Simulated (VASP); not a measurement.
A run of VASP 6.6.1:

File INCAR:

```
ALGO = Normal ; EDIFF = 1E-6
ENCUT = 500 ; GGA = PE
GGA_COMPAT = F ; ISIF = 2
ISMEAR = -1 ; LASPH = T
LCHARG = F ; LREAL = F
LWAVE = F ; NBANDS = 46
NELM = 120 ; PREC = Accurate
SIGMA = 0.02
```

Contents of KPOINTS:

```
k-points
0
Gamma
  6 6 4
```

Contents of POSCAR:

```
Ga4As3P
1.0
    6.6628972040     -2.0110628485     -0.0021879407
    6.6628972040      2.0110628485     -0.0021879407
   -1.2136861938      0.0000000000      6.8513412692
P As Ga
1 3 4
Direct
   -0.0003543498     -0.0003543498     -0.0003700676
    0.5002188561      0.5002188561      0.5002570115
    0.7492573223      0.7492573223      0.2468712760
    0.2508450724      0.2508450724      0.7531806590
    0.4400452365      0.4400452365      0.8209426724
    0.9388108918      0.9388108918      0.3052479176
    0.1821032579      0.1821032579      0.0613285376
    0.6890737128      0.6890737128      0.5625419934
```

Potentials or basis: VASP PAW PBE potentials, release 64 (P, As, Ga_d).

Launch:

```console
$ cat potpaw_PBE.64/P/POTCAR potpaw_PBE.64/As/POTCAR potpaw_PBE.64/Ga_d/POTCAR > POTCAR
$ mpirun -np 1 vasp_std > vasp.out
```

Hardware: 1 thread of Oxide Virtual Turin-like Processor (shared host).

Question: Estimate the wall time of this run.

Answer: Wall time 12 min on 1 thread of Oxide Virtual Turin-like Processor (shared host), peak memory 0.56 GiB. Counts: scf iterations 15, k points 47.
